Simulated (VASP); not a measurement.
# Si8O16F (a cell with a defect) in VASP: a series of runs

Si8O16F (a cell with a defect) is run at these levels: PBE; tasks: single point.

All numbers are computed with VASP 6.6.1; they aren't measurements. Logs are shortened: lines on timing, memory, paths and dates and some standing lists are left out, and cuts for length are marked.

**1. The cell of the first run**

The cell holds a defect, 25 atoms: a = 8.726 Å, b = 8.726 Å, c = 7.186 Å, α = 65.69°, β = 65.69°, γ = 48.63°.

**2. Single point, PBE**

INCAR

```
SYSTEM = Si8O16F
  PREC = Accurate
  ENCUT = 520
  EDIFF = 1E-6
  ISMEAR = -1
  SIGMA = 0.01
  LREAL = .FALSE.
  LASPH = .TRUE.
  NELM = 120
  ALGO = Normal
  ISIF = 2
  LWAVE = .FALSE.
  LCHARG = .FALSE.
  GGA = PE
  NELECT = 136.0
  NBANDS = 86
  GGA_COMPAT = .FALSE.
```

KPOINTS

```
Automatic mesh
0
G
  1 1 1
  0 0 0
```

POSCAR

```
Si8O16F
1.0
    0.0000000000      5.0813926900      7.0944098900
    5.0813926900      0.0000000000      7.0944098900
    5.0813926900      5.0813926900      0.0000000000
Si O F
8 16 1
Direct
    0.2216064402      0.2440345435      0.4653701847
    0.7543464479      0.7383894053      0.9660576880
    0.0983610204      0.6565217793      0.1248673481
    0.5804532514      0.1487194466      0.6258483226
    0.4135141764      0.8394598043      0.3592229923
    0.9078111278      0.3402787256      0.8707418302
   -0.0116875152      0.0118210006      0.2780349680
    0.5026865866      0.4953570999      0.7694569761
    0.1343649592      0.2087969158      0.7263429740
    0.6161577630      0.7037250948      0.1905740230
    0.4818703308      0.3597549900      0.6945059827
    0.9851972027      0.8811103839      0.1719576088
    0.4406784421      0.1967565342      0.4941150859
    0.9563935980      0.6938228656      0.9958365494
    0.2181021784      0.8730655325      0.3269605965
    0.7278908718      0.3552068233      0.8290909406
   -0.0713303769      0.2295894876      0.1133202433
    0.4619831940      0.7000441103      0.5897942076
    0.3833771301      0.0498032256      0.3314763011
    0.8339594037      0.5767153607      0.8338457664
    0.3265722674      0.5791453469      0.9753920569
    0.8193337271      0.0579365598      0.4947823838
    0.1285129070      0.4904638744      0.3403746884
    0.6049256262      0.9741342496      0.8428689940
    0.0144527132      0.2786377668      0.4353887258
```

Potentials or basis: VASP PAW PBE potentials, release 64 (Si, O, F).

The run is started by

```bash
$ cat potpaw_PBE.64/Si/POTCAR potpaw_PBE.64/O/POTCAR potpaw_PBE.64/F/POTCAR > POTCAR
$ mpirun -np 1 vasp_gam > vasp.out
```

OUTCAR:

```text
SYSTEM = Si8O16F
   PREC = Accurate
   ENCUT = 520
   EDIFF = 1E-6
   ISMEAR = -1
   LREAL = .FALSE.
   LASPH = .TRUE.
   NELM = 120
   ISIF = 2
   GGA = PE
   NELECT = 136.0

 ion  position               nearest neighbor table
   1  0.222  0.244  0.465-  23 1.67   9 1.69  19 1.69  25 1.72  13 1.75   6 3.02   5 3.03   3 3.15

   2  0.754  0.738  0.966-  24 1.62  10 1.62  20 1.62  14 1.63   5 3.04   6 3.06   4 3.12
   3  0.098  0.657  0.125-  23 1.60  21 1.62  12 1.63  14 1.63   7 3.12   1 3.15
   4  0.580  0.149  0.626-  13 1.58  22 1.64  11 1.64  24 1.64   2 3.12   7 3.14
   5  0.414  0.839  0.359-  19 1.61  18 1.63  10 1.63  15 1.63   1 3.03   2 3.04   8 3.13
   6  0.908  0.340  0.871-   9 1.61  17 1.63  16 1.63  20 1.64   1 3.02   2 3.06   7 3.07   8 3.14

   7  0.988  0.012  0.278-  22 1.61  17 1.62  15 1.62  12 1.63   6 3.07   3 3.12   4 3.14
   8  0.503  0.495  0.769-  11 1.62  21 1.62  18 1.62  16 1.62   5 3.13   6 3.14
   9  0.134  0.209  0.726-   6 1.61   1 1.69
  10  0.616  0.704  0.191-   2 1.62   5 1.63
  11  0.482  0.360  0.695-   8 1.62   4 1.64
  12  0.985  0.881  0.172-   3 1.63   7 1.63
  13  0.441  0.197  0.494-   4 1.58   1 1.75
  14  0.956  0.694  0.996-   2 1.63   3 1.63
[... 8 lines left out ...]
  23  0.129  0.490  0.340-   3 1.60   1 1.67
  24  0.605  0.974  0.843-   2 1.62   4 1.64
  25  0.014  0.279  0.435-   1 1.72

  LATTYP: Found a body centered tetragonal cell.
 ALAT       =     7.1861744579
 C/A-ratio  =     1.9744608015

  Lattice vectors:

 A1 = (  -5.0813926900,   0.0000000000,   7.0944098900)
 A2 = (   5.0813926900,   0.0000000000,   7.0944098900)
 A3 = (   0.0000000000,   5.0813926900,  -7.0944098900)

Analysis of symmetry for initial positions (statically):
=====================================================================
 Subroutine PRICEL returns:
 Original cell was already a primitive cell.

 Routine SETGRP: Setting up the symmetry group for a
 body centered tetragonal supercell.

 Subroutine GETGRP returns: Found  1 space group operations
 (whereof  1 operations were pure point group operations)
 out of a pool of 16 trial point group operations.

The static configuration has the point symmetry C_1 .

Analysis of symmetry for dynamics (positions and initial velocities):
=====================================================================
 Subroutine PRICEL returns:
 Original cell was already a primitive cell.

 Routine SETGRP: Setting up the symmetry group for a
[... 131 lines left out ...]
   NSW    =      0    number of steps for IOM
   IBRION =     -1    ionic relax: 0-MD 1-quasi-New 2-CG
   NFREE  =      0    steps in history (QN), initial steepest desc. (CG)
   ISIF   =      2    stress and relaxation
   ISYM   =      2    0-nonsym 1-usesym 2-fastsym
   POTIM  = 0.5000    time-step for ionic-motion
   TEBEG  =    0.0;   TEEND  =   0.0 temperature during run
   PSTRESS=    0.0 pullay stress
   NELECT =     136.0000    total number of electrons
   NUPDOWN=      -1.0000    fix difference up-down
   EMIN   =  10.00;   EMAX   =-10.00  energy-range for DOS
   EFERMI =   0.00;   METHOD = LEGACY
   ISMEAR =    -1;   SIGMA  =   0.01  broadening in eV -4-tet -1-fermi 0-gaus
   EFERMI_NEDOS =   21; number of points for ismear=-14 and -15
   IALGO  =     38    algorithm
   IMIX   =      4    mixing-type and parameters
     AMIX     =   0.40;   BMIX     =  1.00
     AMIX_MAG =   1.60;   BMIX_MAG =  1.00
  volume/ion in A,a.u.               =      14.65        98.89
  Fermi-wavevector in a.u.,A,eV,Ry     =   1.176568  2.223392 18.834727  1.384313
  Thomas-Fermi vector in A             =   2.312930
   LORBIT       =      0    0 simple, 1 ext, 2 COOP (PROOUT), +10 PAW based schemes
   GGA     = PE    functional components
   LHFCALC =     F    Hartree Fock is set to
   AEXX    =    0.0000 exact exchange contribution
   IVDW    =     0    specifies the selected vdW correction
   LEPSILON=     F    determine dielectric tensor
   LRPA    =     F    only Hartree local field effects (RPA)
 non-spin polarized calculation
  energy-cutoff  :      520.00
  volume of cell :      366.36
 maximum number of plane-waves:      4932
 NGX is ok and might be reduce to    70

 number of electron     135.9999997 magnetization

 Free energy of the ion-electron system (eV)
  ---------------------------------------------------
  ext. energy  EPLUGINS =         0.00000000
  ---------------------------------------------------
  free energy    TOTEN  =      -190.99733710 eV

  energy without entropy =     -190.99733710  energy(sigma->0) =     -190.99733710

 E-fermi :   0.6412     XC(G=0):  -8.3347

 val. band max:        0.3173382496   @ k =   0.0000   0.0000   0.0000
 cond. band min:       5.4574772363   @ k =   0.0000   0.0000   0.0000
 fundamental gap:      5.1401389867
 Fermi energy:         0.6412276180

 k-point     1 :       0.0000    0.0000    0.0000
  band No.  band energies     occupation
      1     -20.7780      2.00000
      2     -19.4659      2.00000
      3     -18.7200      2.00000
      4     -18.6981      2.00000
      5     -18.6415      2.00000
      6     -18.6193      2.00000
[... 72 lines left out ...]
     79       9.3584      0.00000
     80       9.3983      0.00000
 [bands above 80 left out]

------------------------ aborting loop because EDIFF is reached ----------------------------------------

  FORCE on cell =-STRESS in cart. coord.  units (eV):
  Direction    XX          YY          ZZ          XY          YZ          ZX
  --------------------------------------------------------------------------------------
  -------------------------------------------------------------------------------------
  Total       11.2481971      6.9341711     11.2518923      0.4624893     -2.1704268     -1.0129613
  in kB       49.1905537     30.3244791     49.2067135      2.0225558     -9.4916985     -4.4298768
  external PRESSURE =      42.9072488 kB  Pullay stress =       0.0000000 kB

 VOLUME and BASIS-vectors are now :
 -----------------------------------------------------------------------------
  energy-cutoff  :      520.00
  volume of cell :      366.36
      direct lattice vectors                 reciprocal lattice vectors
     0.000000000  5.081392690  7.094409890    -0.098398221  0.098398221  0.070478025
     5.081392690  0.000000000  7.094409890     0.098398221 -0.098398221  0.070478025
     5.081392690  5.081392690  0.000000000     0.098398221  0.098398221 -0.070478025

 POSITION                                       TOTAL-FORCE (eV/Angst)
 -----------------------------------------------------------------------------------
      3.60476      3.49080      3.30345        -0.011774      0.103559      0.124936
      8.66097      8.74205     10.59008        -0.016427     -0.002036      0.011431
      3.97055      1.13431      5.35545         0.010110     -0.018044      0.015747
      3.93588      6.12969      5.17305         0.015556      0.032933      0.016413
      6.09098      3.92658      8.88911        -0.028047      0.016863     -0.033773
      6.15367      9.03753      8.85446         0.031175      0.000457     -0.012055
[... 17 lines left out ...]
      9.23291      7.35681     11.20250        -0.006128     -0.005347      0.007780
      3.62825      2.28582      2.07930         0.001877     -0.089405     -0.084834
 -----------------------------------------------------------------------------------
    total drift:                                0.001070     -0.000461      0.001104

  FREE ENERGIE OF THE ION-ELECTRON SYSTEM (eV)
  ---------------------------------------------------
  free  energy   TOTEN  =      -190.9973370992 eV

  energy  without entropy=     -190.9973370992  energy(sigma->0) =     -190.99733710
```

OSZICAR:

```text
N       E                     dE             d eps       ncg     rms          rms(c)
DAV:   1     0.123094290169E+04    0.12309E+04   -0.81104E+04   172   0.153E+03
DAV:   2    -0.117034415984E+03   -0.13480E+04   -0.13188E+04   202   0.371E+02
DAV:   3    -0.216699165730E+03   -0.99665E+02   -0.99213E+02   200   0.109E+02
DAV:   4    -0.218557903899E+03   -0.18587E+01   -0.18536E+01   216   0.162E+01
DAV:   5    -0.218596624593E+03   -0.38721E-01   -0.38692E-01   208   0.218E+00    0.412E+01
DAV:   6    -0.191003946831E+03    0.27593E+02   -0.11509E+02   186   0.353E+01    0.190E+01
DAV:   7    -0.191001613347E+03    0.23335E-02   -0.29333E+00   224   0.558E+00    0.722E+00
DAV:   8    -0.190964199277E+03    0.37414E-01   -0.20116E-01   200   0.233E+00    0.280E+00
DAV:   9    -0.190988275440E+03   -0.24076E-01   -0.82602E-02   216   0.140E+00    0.483E-01
DAV:  10    -0.190995391069E+03   -0.71156E-02   -0.13993E-02   192   0.477E-01    0.310E-01
DAV:  11    -0.190996835728E+03   -0.14447E-02   -0.25183E-03   208   0.256E-01    0.122E-01
DAV:  12    -0.190997310166E+03   -0.47444E-03   -0.65098E-04   184   0.116E-01    0.356E-02
DAV:  13    -0.190997329000E+03   -0.18834E-04   -0.14759E-04   216   0.606E-02    0.278E-02
DAV:  14    -0.190997335061E+03   -0.60612E-05   -0.13486E-05   216   0.168E-02    0.148E-02
DAV:  15    -0.190997337035E+03   -0.19735E-05   -0.64376E-06   176   0.105E-02    0.257E-03
DAV:  16    -0.190997337099E+03   -0.64549E-07   -0.49888E-07   152   0.435E-03
   1 F= -.19099734E+03 E0= -.19099734E+03  d E =-.578126E-14
```

It took 2.3 min on 1 thread of Intel Xeon 8481C, shared host; peak memory 0.53 GiB.

Results:

| Quantity | Value |
| --- | --- |
| Free energy | -190.9973 eV |
| Largest force | 0.163 eV/Å |

Forces in eV/Å, atoms in the order of the input:
```
Si  -0.012  0.104  0.125
Si  -0.016 -0.002  0.011
Si   0.010 -0.018  0.016
Si   0.016  0.033  0.016
Si  -0.028  0.017 -0.034
Si   0.031  0.000 -0.012
Si   0.018  0.020  0.010
Si   0.010  0.004  0.009
O   -0.024 -0.001  0.004
O    0.004 -0.006  0.007
O   -0.013  0.008 -0.003
O   -0.008  0.011  0.000
O   -0.003 -0.046 -0.028
O    0.007  0.006 -0.007
O   -0.002 -0.003  0.009
O    0.009  0.003  0.005
O   -0.015 -0.014  0.000
O   -0.004 -0.001 -0.009
O    0.025 -0.011  0.016
O   -0.002  0.007 -0.010
O   -0.003 -0.013 -0.007
O    0.010 -0.015 -0.022
O   -0.005  0.011 -0.020
O   -0.006 -0.005  0.008
F    0.002 -0.089 -0.085
```

Caveat: the k points lie up to 0.98 Å⁻¹ apart, too coarse for converged energies, forces and pressures; the cell carries a net charge on a neutralising background, which shifts energy and pressure; the cell is charged against a uniform background, so pressure and absolute levels hang on convention.

**3. Single point, PBE**

INCAR

```
SYSTEM = Si8O16F
PREC = Accurate ; ENCUT = 520
EDIFF = 1E-6 ; ISMEAR = -1
SIGMA = 0.01 ; LREAL = .False.
LASPH = .True. ; NELM = 120
ALGO = Normal ; ISIF = 2
LWAVE = .False. ; LCHARG = .False.
GGA = PE ; NBANDS = 86
NELECT = 136.0 ; GGA_COMPAT = .False.
```

KPOINTS

```
Automatic mesh
0
Gamma
  1 1 1
  0 0 0
```

POSCAR

```
Si8O16F
1.0
    0.0000000000      5.0813926900      7.0944098900
    5.0813926900      0.0000000000      7.0944098900
    5.0813926900      5.0813926900      0.0000000000
Si O F
8 16 1
Direct
    0.2059291598      0.3042990419      0.4792694093
    0.6955850853      0.7907554509      1.0041556210
    0.1168533602      0.6556320311      0.0536613103
    0.6106376724      0.1395130918      0.5912700275
    0.3586506559      0.8743817084      0.4325912821
    0.8768857583      0.3791647290      0.9017012455
    0.0284185191     -0.0221117225      0.2507126339
    0.5394435021      0.4714611554      0.7509639511
    0.0624456731      0.3705029510      0.7065633838
    0.5462068793      0.8632290223      0.2214828542
    0.5694737143      0.3418929956      0.6135812801
    1.0590351423      0.8515914228      0.1123834752
    0.4394851378      0.2208151652      0.4717347349
    0.9321858274      0.6992113119      0.9867345542
    0.2403075888      0.8492914223      0.3312683900
    0.7522464709      0.3361642806      0.8371579489
   -0.0256311187      0.2039954957      0.1051784052
    0.5172926762      0.6795125735      0.5922895474
    0.2230850603      0.1106440358      0.4676915071
    0.7118272467      0.6067558553      0.9664451326
    0.3630751868      0.4870366750      0.9601374461
    0.8382733145      0.0085948667      0.4477995003
    0.1060155179      0.5038521197      0.2956985641
    0.5935822222      0.9940645553      0.8173597060
    0.1421285041     -0.1661369844      0.7316067631
```

Potentials or basis: VASP PAW PBE potentials, release 64 (Si, O, F).

The run is started by

```bash
$ cat potpaw_PBE.64/Si/POTCAR potpaw_PBE.64/O/POTCAR potpaw_PBE.64/F/POTCAR > POTCAR
$ mpirun -np 1 vasp_gam > vasp.out
```

It took 2.7 min on 1 thread of Intel Xeon (Emerald Rapids), shared host; peak memory 0.56 GiB.

It converged, with:

| Item | Value |
| --- | --- |
| Free energy | -190.3583 eV |
| Largest force | 0.043 eV/Å |

Forces in eV/Å, atoms in the order of the input:
```
Si   0.004 -0.005  0.001
Si  -0.007 -0.024  0.003
Si   0.016 -0.019 -0.007
Si  -0.003 -0.013 -0.003
Si  -0.014  0.001  0.040
Si   0.008  0.020  0.010
Si  -0.006 -0.004 -0.009
Si  -0.028  0.028 -0.008
O   -0.009 -0.005 -0.003
O    0.020  0.002 -0.016
O   -0.003  0.011  0.005
O   -0.003  0.025  0.000
O    0.014  0.005 -0.013
O    0.007  0.003 -0.003
O    0.018  0.010  0.004
O    0.003 -0.006  0.002
O   -0.004  0.001 -0.009
O    0.001 -0.004  0.000
O    0.001  0.010 -0.002
O    0.002  0.002  0.005
O   -0.006 -0.004 -0.004
O   -0.006 -0.012  0.002
O   -0.006 -0.015  0.018
O   -0.009  0.011  0.007
F    0.010 -0.017 -0.019
```

Levels at points of the mesh, in eV from the Fermi level:
| k point | band 64 | band 65 | band 66 | band 67 | band 68 | band 69 | band 70 | band 71 | band 72 | band 73 |
| --- | --- | --- | --- | --- | --- | --- | --- | --- | --- | --- |
| (0.00, 0.00, 0.00) | -0.95 | -0.90 | -0.65 | -0.43 | -0.30 | 4.65 | 7.62 | 7.79 | 7.85 | 8.01 |

Caveat: the k points lie up to 0.98 Å⁻¹ apart, too coarse for converged energies, forces and pressures; the cell carries a net charge on a neutralising background, which shifts energy and pressure; the cell is charged against a uniform background, so pressure and absolute levels hang on convention.

**4. Single point, PBE**

INCAR

```
PREC = Accurate
ENCUT = 520
EDIFF = 1E-6
ISMEAR = -1
SIGMA = 0.01
LREAL = False
LASPH = True
NELM = 120
ALGO = Normal
ISIF = 2
LWAVE = False
LCHARG = False
GGA = PE
NBANDS = 86
NELECT = 136.0
GGA_COMPAT = False
```

KPOINTS

```
regular mesh
0
Gamma
  1 1 1
```

POSCAR

```
Si8O16F
1.0
    0.0000000000      5.0813926900      7.0944098900
    5.0813926900      0.0000000000      7.0944098900
    5.0813926900      5.0813926900      0.0000000000
Si O F
8 16 1
Direct
    0.2515462551      0.2681727993      0.4484988343
    0.7506504987      0.7432627603      0.9662632555
    0.0915765011      0.6915224580      0.0889976163
    0.5921513094      0.1638175567      0.6219125066
    0.3951113479      0.8555496849      0.3707227920
    0.9037090108      0.3448358488      0.8565040933
   -0.0145708366      0.0102207919      0.2812150585
    0.4970359203      0.5036632372      0.7753062100
    0.1205923085      0.2519714482      0.6875638901
    0.6013620484      0.7427921727      0.1946260294
    0.4601081570      0.3782406405      0.7010859014
    0.9577373223      0.8579650687      0.2506622986
    0.4690201746      0.2007856406      0.4723935857
    0.9664663856      0.6631056548      0.9960756985
    0.2162012146      0.8704976256      0.3293980274
    0.7395718605      0.3510352682      0.7961923435
   -0.0472940830      0.2047535500      0.0862168768
    0.4553684400      0.7103817955      0.5955918627
    0.3189451852      0.0871807710      0.3508271012
    0.7966046807      0.5848761122      0.8540038260
    0.3526026851      0.5527857967      1.0018899550
    0.8169158607      0.1115543154      0.4840833738
    0.1199721195      0.4913962772      0.3082165943
    0.6216906945      0.9767913746      0.8240664922
    0.0616650025     -0.1061043576      0.8815283880
```

The run is started by

```bash
$ cat potpaw_PBE.64/Si/POTCAR potpaw_PBE.64/O/POTCAR potpaw_PBE.64/F/POTCAR > POTCAR
$ mpirun -np 1 vasp_gam > vasp.out
```

Run time: 87 s. Hardware: 1 thread of Intel Xeon 8481C, shared host; peak memory 0.54 GiB.

The run converged. Its results:

| Property | Result |
| --- | --- |
| Free energy | -190.9972 eV |
| Largest force | 0.159 eV/Å |

Forces in eV/Å, atoms in the order of the input:
```
Si  -0.017  0.016 -0.018
Si   0.003 -0.026 -0.018
Si   0.005  0.094 -0.127
Si   0.016  0.006 -0.008
Si  -0.009  0.014  0.000
Si  -0.019  0.009  0.000
Si   0.035  0.025  0.047
Si  -0.026 -0.007  0.015
O   -0.003 -0.011  0.009
O    0.011 -0.011 -0.008
O    0.008  0.010  0.011
O   -0.032 -0.024 -0.014
O   -0.001 -0.022 -0.017
O   -0.001  0.025  0.043
O    0.009 -0.012  0.001
O    0.007  0.004  0.004
O   -0.008 -0.001 -0.014
O   -0.002 -0.001 -0.010
O    0.006  0.010  0.003
O   -0.008  0.007 -0.006
O    0.035 -0.006 -0.007
O   -0.011 -0.004  0.002
O   -0.001 -0.022  0.022
O   -0.004  0.004  0.010
F    0.006 -0.077  0.082
```

Levels at points of the mesh, in eV from the Fermi level:
```tsv
k point	band 66	band 67	band 68	band 69	band 70	band 71
(0.00, 0.00, 0.00)	-0.90	-0.51	-0.31	4.83	7.81	7.98
```

Caveat: the k points lie up to 0.98 Å⁻¹ apart, too coarse for converged energies, forces and pressures; the cell carries a net charge on a neutralising background, which shifts energy and pressure; the cell is charged against a uniform background, so pressure and absolute levels hang on convention.
